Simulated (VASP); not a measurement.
# AlGa3N4: single point with PBEsol

The system is AlGa3N4.

```xyz
8
Lattice="4.4676 0.0000 0.0000 0.0000 4.4676 0.0000 0.0000 0.0000 4.4676" Properties=species:S:1:pos:R:3 pbc="T T T"
Al    0.0000    0.0000    0.0000
Ga    2.2262    2.2338    0.0000
Ga    2.2414    0.0000    2.2262
Ga    0.0000    2.2338    2.2414
N     3.3426    3.4344    1.1250
N     3.4038    1.0944    3.3426
N     1.0638    3.3120    3.4038
N     1.1250    1.0944    1.0638
```

This cell differs from its parent crystal: atoms displaced along a vibrational mode.

```yaml
Program: VASP 6.6.1
Task: single point
Functional: PBEsol
Potentials_or_basis: VASP PAW PBE potentials, release 64 (Al, Ga_d, N)
Cutoff: 520 eV
k_mesh: 6 × 6 × 6
Occupations: gaussian, width 0.05 eV
Spin: no spin polarisation
```

```json
{"Pressure": "0.4 GPa", "Largest force": "1.523 eV/Å", "Band gap on the k mesh": "2.29 eV"}
```

Forces on the atoms (eV/Å):
```
Al   0.000 -0.004  0.000
Ga   0.679  0.021 -0.002
Ga  -0.701  0.194  0.701
Ga   0.002  0.021 -0.679
N    0.686 -1.174 -0.686
N   -0.560 -0.056  0.549
N    0.444  1.056 -0.444
N   -0.549 -0.056  0.560
```

Stress tensor (GPa, compression positive):
```
 0.46 -0.03 -0.24
-0.03  0.41  0.03
-0.24  0.03  0.46
```

Levels at points of the mesh, in eV from the valence-band top:
```csv
k point,band 28,band 29,band 30,band 31,band 32,band 33,band 34,band 35
"(0.00, 0.00, 0.00)",-2.43,-0.02,0.00,0.00,2.29,3.32,3.32,3.35
"(0.50, 0.00, 0.00)",-1.50,-1.49,-1.19,-1.19,4.81,4.91,6.11,6.12
"(0.00, 0.50, 0.00)",-1.49,-1.49,-1.21,-1.20,4.82,4.91,6.08,6.09
"(0.50, 0.50, 0.00)",-1.02,-0.96,-0.90,-0.61,6.59,6.62,6.64,7.27
"(0.50, 0.00, 0.50)",-1.06,-0.94,-0.89,-0.61,6.59,6.74,6.79,7.25
"(0.50, 0.50, 0.50)",-0.77,-0.70,-0.66,-0.61,4.90,4.91,4.93,6.19
```

Run time: 4.7 min on 1 thread of Intel Xeon 8481C (shared host), peak memory 0.33 GiB.

Caveat: the cell differs from its parent crystal (atoms displaced along a vibrational mode); the PAW data sets were made with another functional, which shifts forces and pressure a little.
